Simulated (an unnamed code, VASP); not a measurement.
**Cd7Te8 in VASP and in the unnamed code**

```
CELL_PARAMETERS angstrom
0.00000 6.41000 6.41000
6.41000 0.00000 6.41000
6.41000 6.41000 0.00000
ATOMIC_POSITIONS crystal
Te 0.11224 0.11224 0.11224
Te 0.11224 0.11224 0.66327
Te 0.11224 0.66327 0.11224
Te 0.12040 0.62653 0.62653
Te 0.66327 0.11224 0.11224
Te 0.62653 0.12040 0.62653
Te 0.62653 0.62653 0.12040
Te 0.62653 0.62653 0.62653
Cd 0.01076 0.01076 0.48924
Cd 0.01076 0.48924 0.01076
Cd 0.01076 0.48924 0.48924
Cd 0.48924 0.01076 0.01076
Cd 0.48924 0.01076 0.48924
Cd 0.48924 0.48924 0.01076
Cd 0.50000 0.50000 0.50000
```

Alike in both runs: functional PBE; k mesh 2 × 2 × 2; occupations fermi-dirac, width 0.02 eV; no spin polarisation.

The unnamed code relaxed the structure, and its values are those at the end. VASP's run is a single point on that final structure, the one shown.

|  | VASP | unnamed code |
| --- | --- | --- |
| version | VASP 6.6.1 | unnamed code |
| potentials or method | VASP PAW PBE potentials, release 64 (Te, Cd), cutoff 400 eV | plane waves, PAW |
| valence electrons in the cell | 132 | 268 |

|  | VASP | unnamed code | unnamed code less VASP |
| --- | --- | --- | --- |
| gap on the k mesh at the Fermi level (eV) | none | none | - |
| rms of the force components (eV/Å) | 0.007 | 0.013 | +0.0063 |

A gap of «none» marks a metal or a gap that the smearing closes. VASP's potentials hold 132 valence electrons a cell and the unnamed code's 268, so a difference there can come from the potentials and not from the codes.

The k mesh is coarse, so the values compare programs but aren't converged. Spin-orbit coupling is off throughout.
